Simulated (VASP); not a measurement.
Input of a VASP 6.6.1 run:

INCAR

```
PREC     = Accurate       # precision mode
ENCUT    = 520            # plane-wave cutoff, eV
EDIFF    = 1E-7           # SCF threshold, eV
ISMEAR   = 0              # smearing method
SIGMA    = 0.1            # smearing width, eV
LREAL    = F              # projectors in reciprocal space
LASPH    = T              # aspherical terms in the spheres
NELM     = 80             # most SCF steps
ALGO     = Normal         # electronic algorithm
ISIF     = 2              # what is computed and relaxed
LWAVE    = F              # write WAVECAR
LCHARG   = F              # write CHGCAR
GGA      = PE             # functional
NBANDS   = 25             # bands
```

The input KPOINTS:

```
Automatic mesh
0
Gamma
  6 6 6
```

The input POSCAR:

```
Zn
1.0
    0.0000000000      2.9647332092      2.9647332092
    2.9647332092      0.0000000000      2.9647332092
    2.9647332092      2.9647332092      0.0000000000
Zn
3
Direct
    0.2500000000      0.2500000000      0.2500000000
    0.7500000000      0.7500000000      0.7500000000
    0.5000000000      0.5000000000      0.5000000000
```

Potentials or basis: VASP PAW PBE potentials, release 64 (Zn).

Command:

```sh
$ cat potpaw_PBE.64/Zn/POTCAR > POTCAR
$ mpirun -np 1 vasp_std > vasp.out
```

Q: Estimate the pressure.

A: 0.2 GPa.

Q: What does it give for the band gap on the k mesh?

A: Zero (band 18 reaches 5.51 eV, above the bottom of band 19 at 0.17 eV).

The PBE single point behind this (3 atoms in its input) took 15 s (wall time) on one MPI rank of AMD EPYC 9R45 (Zen 5). The host was shared with other jobs, which can slow a run.
